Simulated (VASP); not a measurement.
# BeMoC4 (F-43m) in VASP: notebook

Runs on BeMoC4. Level: PBE. Tasks: single point.

Everything below comes from runs of VASP 6.6.1. Logs are shortened: lines on timing, memory, paths and dates and some standing lists are left out, and cuts for length are marked.

### 1 The cell of the first run

It takes space group F-43m (No. 216, cubic). The conventional cell has a = 6.536 Å, b = 6.536 Å, c = 6.536 Å, α = 90.00°, β = 90.00°, γ = 90.00°. Be (site symmetry -43m) has 12 C at 2.71 Å and 4 Mo at 2.83 Å within 3.6 Å. Mo (site symmetry -43m) has 12 C at 2.71 Å and 4 Be at 2.83 Å within 3.6 Å. Within 3.0 Å of C (site symmetry 3m) lie 6 C at 2.29 to 2.33 Å and 3 Mo at 2.71 Å and 3 Be at 2.71 Å.

The cell was generated, and may not be a known phase.

### 2 Single point, PBE

Input file INCAR:

```
ALGO = Normal
EDIFF = 1E-6
ENCUT = 600
GGA = PE
GGA_COMPAT = False
ISIF = 2
ISMEAR = 0
LASPH = True
LCHARG = False
LREAL = False
LWAVE = False
NBANDS = 25
NELM = 120
PREC = Accurate
SIGMA = 0.1
```

Input file KPOINTS:

```
k-points
0
Gamma
  4 4 4
```

Input file POSCAR:

```
BeMoC4
1.0
    0.0000000000      3.2679381700      3.2679381700
    3.2679381700      0.0000000000      3.2679381700
    3.2679381700      3.2679381700      0.0000000000
Be Mo C
1 1 4
Direct
    0.7500000000      0.7500000000      0.7500000000
    0.0000000000      0.0000000000      0.0000000000
    0.3739616900      0.8781149400      0.3739616900
    0.8781149400      0.3739616900      0.3739616900
    0.3739616900      0.3739616900      0.8781149400
    0.3739616900      0.3739616900      0.3739616900
```

Potentials or basis: VASP PAW PBE potentials, release 64 (Be, Mo_sv, C).

Launch:

```bash
cat potpaw_PBE.64/Be/POTCAR potpaw_PBE.64/Mo_sv/POTCAR potpaw_PBE.64/C/POTCAR > POTCAR
mpirun -np 1 vasp_std > vasp.out
```

OUTCAR:

```text
EDIFF = 1E-6
   ENCUT = 600
   GGA = PE
   ISIF = 2
   ISMEAR = 0
   LASPH = True
   LREAL = False
   NELM = 120
   PREC = Accurate

 ion  position               nearest neighbor table
   1  0.750  0.750  0.750-   2 2.83   2 2.83   2 2.83   2 2.83
   2  0.000  0.000  0.000-   3 2.71   4 2.71   4 2.71   5 2.71   3 2.71   5 2.71   6 2.71   6 2.71
                             6 2.71   5 2.71   3 2.71   4 2.71   1 2.83   1 2.83   1 2.83   1 2.83
   3  0.374  0.878  0.374-   2 2.71   2 2.71   2 2.71
   4  0.878  0.374  0.374-   2 2.71   2 2.71   2 2.71
   5  0.374  0.374  0.878-   2 2.71   2 2.71   2 2.71
   6  0.374  0.374  0.374-   2 2.71   2 2.71   2 2.71

  LATTYP: Found a face centered cubic cell.
 ALAT       =     6.5358763400

  Lattice vectors:

 A1 = (   0.0000000000,   3.2679381700,   3.2679381700)
 A2 = (   3.2679381700,   0.0000000000,   3.2679381700)
 A3 = (   3.2679381700,   3.2679381700,   0.0000000000)

Analysis of symmetry for initial positions (statically):
=====================================================================
 Subroutine PRICEL returns:
 Original cell was already a primitive cell.

 Routine SETGRP: Setting up the symmetry group for a
 face centered cubic supercell.

 Subroutine GETGRP returns: Found 24 space group operations
 (whereof 24 operations were pure point group operations)
 out of a pool of 48 trial point group operations.

The static configuration has the point symmetry T_d .

Analysis of symmetry for dynamics (positions and initial velocities):
=====================================================================
 Subroutine PRICEL returns:
 Original cell was already a primitive cell.

 Routine SETGRP: Setting up the symmetry group for a
 face centered cubic supercell.

 Subroutine GETGRP returns: Found 24 space group operations
 (whereof 24 operations were pure point group operations)
 out of a pool of 48 trial point group operations.

The dynamic configuration has the point symmetry T_d .

 Subroutine INISYM returns: Found 24 space group operations
 (whereof 24 operations are pure point group operations),
 and found     1 'primitive' translations

[... 83 lines left out ...]
   ENCUT  =  600.0 eV  44.10 Ry    6.64 a.u.   9.23  9.23  9.23*2*pi/ulx,y,z
   NELM   =    120;   NELMIN=  2; NELMDL= -5     # of ELM steps
   EDIFF  = 0.1E-05   stopping-criterion for ELM
   LREAL  =      F    real-space projection
   EDIFFG = 0.1E-04   stopping-criterion for IOM
   NSW    =      0    number of steps for IOM
   IBRION =     -1    ionic relax: 0-MD 1-quasi-New 2-CG
   NFREE  =      0    steps in history (QN), initial steepest desc. (CG)
   ISIF   =      2    stress and relaxation
   ISYM   =      2    0-nonsym 1-usesym 2-fastsym
   POTIM  = 0.5000    time-step for ionic-motion
   TEBEG  =    0.0;   TEEND  =   0.0 temperature during run
   PSTRESS=    0.0 pullay stress
   NELECT =      32.0000    total number of electrons
   NUPDOWN=      -1.0000    fix difference up-down
   EMIN   =  10.00;   EMAX   =-10.00  energy-range for DOS
   EFERMI =   0.00;   METHOD = LEGACY
   ISMEAR =     0;   SIGMA  =   0.10  broadening in eV -4-tet -1-fermi 0-gaus
   EFERMI_NEDOS =   21; number of points for ismear=-14 and -15
   IALGO  =     38    algorithm
   IMIX   =      4    mixing-type and parameters
     AMIX     =   0.40;   BMIX     =  1.00
     AMIX_MAG =   1.60;   BMIX_MAG =  1.00
  volume/ion in A,a.u.               =      11.63        78.50
  Fermi-wavevector in a.u.,A,eV,Ry     =   1.262334  2.385466 21.680713  1.593487
  Thomas-Fermi vector in A             =   2.395748
   LORBIT       =      0    0 simple, 1 ext, 2 COOP (PROOUT), +10 PAW based schemes
   GGA     = PE    functional components
   LHFCALC =     F    Hartree Fock is set to
   AEXX    =    0.0000 exact exchange contribution
   IVDW    =     0    specifies the selected vdW correction
   LEPSILON=     F    determine dielectric tensor
   LRPA    =     F    only Hartree local field effects (RPA)
 non-spin polarized calculation
 Gauss-broadening in eV      SIGMA  =   0.10
  energy-cutoff  :      600.00
  volume of cell :       69.80
 maximum number of plane-waves:      2346
 NGX is ok and might be reduce to    40
   NGX = 19   NGY = 19   NGZ = 19

 number of electron      32.0000000 magnetization

 Free energy of the ion-electron system (eV)
  ---------------------------------------------------
  ext. energy  EPLUGINS =         0.00000000
  ---------------------------------------------------
  free energy    TOTEN  =       -33.42698401 eV

  energy without entropy =      -33.39756303  energy(sigma->0) =      -33.41227352

 E-fermi :   5.7483     XC(G=0): -11.2068

 val. band max:        5.7331272244   @ k =  -0.2500   0.2500   0.0000
 cond. band min:       5.7813793802   @ k =  -0.2500   0.2500   0.0000
 fundamental gap:      0.0482521558
 Fermi energy:         5.7482517941

 k-point     1 :       0.0000    0.0000    0.0000
  band No.  band energies     occupation
      1     -55.6033      2.00000
      2     -29.6167      2.00000
      3     -29.6167      2.00000
      4     -29.6167      2.00000
      5      -8.2112      2.00000
      6      -1.5759      2.00000
[... 213 lines left out ...]
     24       9.9558      0.00000
     25      10.2113      0.00000

------------------------ aborting loop because EDIFF is reached ----------------------------------------

  FORCE on cell =-STRESS in cart. coord.  units (eV):
  Direction    XX          YY          ZZ          XY          YZ          ZX
  --------------------------------------------------------------------------------------
  -------------------------------------------------------------------------------------
  Total      -15.2815913    -15.2815913    -15.2815913      0.0000000     -0.0000000      0.0000000
  in kB     -350.7742246   -350.7742246   -350.7742246      0.0000000     -0.0000000      0.0000000
  external PRESSURE =    -350.7742246 kB  Pullay stress =       0.0000000 kB

 VOLUME and BASIS-vectors are now :
 -----------------------------------------------------------------------------
  energy-cutoff  :      600.00
  volume of cell :       69.80
      direct lattice vectors                 reciprocal lattice vectors
     0.000000000  3.267938170  3.267938170    -0.153001671  0.153001671  0.153001671
     3.267938170  0.000000000  3.267938170     0.153001671 -0.153001671  0.153001671
     3.267938170  3.267938170  0.000000000     0.153001671  0.153001671 -0.153001671

 POSITION                                       TOTAL-FORCE (eV/Angst)
 -----------------------------------------------------------------------------------
      4.90191      4.90191      4.90191         0.000000      0.000000      0.000000
      0.00000      0.00000      0.00000         0.000000      0.000000      0.000000
      4.09171      2.44417      4.09171        -0.249482      0.249482     -0.249482
      2.44417      4.09171      4.09171         0.249482     -0.249482     -0.249482
      4.09171      4.09171      2.44417        -0.249482     -0.249482      0.249482
      2.44417      2.44417      2.44417         0.249482      0.249482      0.249482
 -----------------------------------------------------------------------------------
    total drift:                               -0.000016     -0.000016     -0.000016

  FREE ENERGIE OF THE ION-ELECTRON SYSTEM (eV)
  ---------------------------------------------------
  free  energy   TOTEN  =       -33.4269840130 eV

  energy  without entropy=      -33.3975630256  energy(sigma->0) =      -33.41227352
```

OSZICAR:

```text
N       E                     dE             d eps       ncg     rms          rms(c)
DAV:   1     0.188593767657E+03    0.18859E+03   -0.17183E+04   400   0.135E+03
DAV:   2    -0.258159830319E+02   -0.21441E+03   -0.20219E+03   473   0.313E+02
DAV:   3    -0.369926168800E+02   -0.11177E+02   -0.10712E+02   580   0.611E+01
DAV:   4    -0.372018276885E+02   -0.20921E+00   -0.20759E+00   471   0.829E+00
DAV:   5    -0.372083193341E+02   -0.64916E-02   -0.64809E-02   607   0.133E+00    0.146E+01
DAV:   6    -0.434865086661E+02   -0.62782E+01   -0.50681E+01   557   0.319E+01    0.282E+01
DAV:   7    -0.332777670782E+02    0.10209E+02   -0.26145E+01   529   0.303E+01    0.357E+00
DAV:   8    -0.334531298969E+02   -0.17536E+00   -0.29310E+00   534   0.761E+00    0.176E+00
DAV:   9    -0.334343825668E+02    0.18747E-01   -0.14898E-01   486   0.243E+00    0.101E+00
DAV:  10    -0.334284238339E+02    0.59587E-02   -0.33523E-02   550   0.853E-01    0.425E-01
DAV:  11    -0.334291761721E+02   -0.75234E-03   -0.14659E-02   518   0.569E-01    0.413E-01
DAV:  12    -0.334270226738E+02    0.21535E-02   -0.57231E-03   551   0.353E-01    0.812E-02
DAV:  13    -0.334269839131E+02    0.38761E-04   -0.26893E-04   462   0.945E-02    0.219E-02
DAV:  14    -0.334269838832E+02    0.29906E-07   -0.12918E-05   574   0.195E-02    0.574E-03
DAV:  15    -0.334269840130E+02   -0.12980E-06   -0.61159E-07   317   0.453E-03
   1 F= -.33426984E+02 E0= -.33412274E+02  d E =-.294210E-01
```

stdout:

```text
POSCAR found type information on POSCAR BeMoC
 POSCAR found :  3 types and       6 ions
 scaLAPACK will be used
 LDA part: xc-table for (Slater+PW92), standard interpolation
 POSCAR, INCAR and KPOINTS ok, starting setup
 FFT: planning ... GRIDC
 FFT: planning ... GRID_SOFT
 FFT: planning ... GRID
 WAVECAR not read
 entering main loop
```

Wall time 24 s (1 thread of Intel Xeon 8481C, shared host); peak memory 0.24 GiB.

Results:

```yaml
Free_energy: -33.4270 eV
Pressure: -35.1 GPa
Largest_force: 0.432 eV/Å
Band_gap_on_the_k_mesh: zero (bands 16 and 17 overlap by 1.20 eV)
```

Forces on the atoms (eV/Å):
```
Be   0.000  0.000  0.000
Mo   0.000  0.000  0.000
C   -0.249  0.249 -0.249
C    0.249 -0.249 -0.249
C   -0.249 -0.249  0.249
C    0.249  0.249  0.249
```

Caveat: the k points lie up to 0.42 Å⁻¹ apart, too coarse for converged energies and pressures of a metal.

### 3 Single point, PBE

This run uses another cell than the first one, of 8.18 Å³/atom.

Input file INCAR:

```
ALGO = Normal
EDIFF = 1E-6
ENCUT = 600
GGA = PE
GGA_COMPAT = F
ISIF = 2
ISMEAR = 0
LASPH = T
LCHARG = F
LREAL = F
LWAVE = F
NBANDS = 25
NELM = 120
PREC = Accurate
SIGMA = 0.1
```

Input file KPOINTS:

```
k-points
0
Gamma
  12 12 12
```

Input file POSCAR:

```
BeMoC4
1.0
    0.0000000000      2.9057977993      2.9057977993
    2.9057977993      0.0000000000      2.9057977993
    2.9057977993      2.9057977993      0.0000000000
Be Mo C
1 1 4
Direct
    0.7500000000      0.7500000000      0.7500000000
    0.0000000000      0.0000000000      0.0000000000
    0.4035673695      0.4035673695      0.7892978914
    0.4035673695      0.4035673695      0.4035673695
    0.4035673695      0.7892978914      0.4035673695
    0.7892978914      0.4035673695      0.4035673695
```

Potentials or basis: VASP PAW PBE potentials, release 64 (Be, Mo_sv, C).

Launch:

```bash
cat potpaw_PBE.64/Be/POTCAR potpaw_PBE.64/Mo_sv/POTCAR potpaw_PBE.64/C/POTCAR > POTCAR
mpirun -np 1 vasp_std > vasp.out
```

Run time: 2.4 min. Hardware: 1 thread of Intel Xeon (Emerald Rapids), shared host; peak memory 0.27 GiB.

Results (log left out):

| Item | Value |
| --- | --- |
| Free energy | -39.6237 eV |
| Pressure | 0.3 GPa |
| Largest force | 0.087 eV/Å |
| Band gap on the k mesh | zero (bands 16 and 17 overlap by 2.98 eV) |

Forces on the atoms (eV/Å):
```
Be   0.000  0.000  0.000
Mo   0.000  0.000  0.000
C    0.050  0.050 -0.050
C   -0.050 -0.050 -0.050
C    0.050 -0.050  0.050
C   -0.050  0.050  0.050
```

Levels at points of the mesh, in eV from the Fermi level:
```tsv
k point	band 12	band 13	band 14	band 15	band 16	band 17	band 18	band 19	band 20	band 21
(0.00, 0.00, 0.00)	-6.22	-5.88	-5.88	0.66	1.72	1.72	1.72	3.67	3.67	5.14
(0.50, 0.00, 0.00)	-3.04	-2.73	-2.73	-1.30	-1.26	-1.26	0.93	0.93	2.61	5.08
(0.50, 0.50, 0.00)	-4.37	-1.59	-1.59	-0.68	-0.68	-0.41	2.52	2.52	2.90	2.95
```

The gap in the log of VASP goes by the Fermi energy; the results here count the filled bands.